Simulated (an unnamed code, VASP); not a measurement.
# Two plane-wave programs on GaN

Contents of INCAR:

```
SYSTEM = GaN
  PREC = Accurate
  ENCUT = 520
  EDIFF = 1E-6
  ISMEAR = 0
  SIGMA = 0.05
  LREAL = .False.
  LASPH = .True.
  NELM = 80
  ALGO = Normal
  ISIF = 2
  LWAVE = .False.
  LCHARG = .False.
  GGA = PE
  NBANDS = 26
```

File KPOINTS:

```
regular mesh
0
Gamma
  12 12 6
  0 0 0
```

The input POSCAR:

```
GaN
1.0
    3.2142577215     -0.0052834488     -0.0332845690
   -1.6117044617      2.8230779700      0.0257849813
   -0.0542227320      0.0171981663      5.2221810941
Ga N
2 2
Direct
    0.3321486208      0.6668050849      0.9975203712
    0.6639179234      0.3400653802      0.4945446456
    0.3243573080      0.6628728030      0.3783379658
    0.6795761477      0.3302567319      0.8795970174
```

Input for the unnamed code:

```yaml
crystal:
  lattice:
    - [3.2142577215, -0.0052834488, -0.033284569]
    - [-1.6117044617, 2.82307797, 0.0257849813]
    - [-0.054222732, 0.0171981663, 5.2221810941]
  atoms:
    - { symbol: Ga, position: [0.3321486208, 0.6668050849, 0.9975203712] }
    - { symbol: Ga, position: [0.6639179234, 0.3400653802, 0.4945446456] }
    - { symbol: "N", position: [0.324357308, 0.662872803, 0.3783379658] }
    - { symbol: "N", position: [0.6795761477, 0.3302567319, 0.8795970174] }
basis:
  ecutwfc: 420
kpoints:
  mp_grid: { grid: [12, 12, 6] }
hamiltonian:
  xc: pbe
scf:
  occupations: { method: gaussian, width: 0.05 }
output:
  forces: true
  stress: true
  eigenvalues: true
```

Change from the starting cell: all atoms moved at random (sigma 0.03 Å a component), cell strained at random (sigma 0.01).

Alike in both runs: task single point; functional PBE; k mesh 12 × 12 × 6; occupations gaussian, width 0.05 eV; no spin polarisation.

|  | VASP | unnamed code |
| --- | --- | --- |
| version | VASP 6.6.1 | unnamed code |
| potentials or method | VASP PAW PBE potentials, release 64 (Ga_d, N) | scalar-relativistic, plane waves, PAW |
| plane-wave cutoff (eV) | 520 | 420 |
| valence electrons in the cell | 36 | 36 |

|  | VASP | unnamed code | unnamed code less VASP |
| --- | --- | --- | --- |
| gap on the k mesh at the Fermi level (eV) | 1.62 | 1.61 | -0.005 |
| least direct gap on the mesh (eV) | 1.62 | 1.61 | -0.005 |
| pressure (GPa) | -0.5 | -0.7 | -0.16 |
| traceless stress, the component that is largest in VASP (GPa) | 2.77 | 2.79 | +0.019 |
| rms of the force components (eV/Å) | 0.389 | 0.394 | +0.0052 |

Atom by atom the forces differ by 0.005 eV/Å (rms over components). The functional is the same, so the differences come from potentials, cutoffs and numerics.

Time and hardware:

|  | unnamed code | VASP |
| --- | --- | --- |
| wall time | 6 s | not given |
| run on | 2 threads | 1 core |
| processor | AMD EPYC 9R45 (Zen 5) | virtual AMD Turin |
| launch command | `dft run input.yaml --threads 2 --pin off --max-ram 5120MiB --backend cpu --events-out ev --progress --plain --runs-dir out` | `mpirun -np 1 vasp_std > vasp.out` |

Each run was timed once on a host shared with other jobs, which can slow it. A time includes anything else that the run computed. The unnamed code was a development build. These times show the scale of the cost.
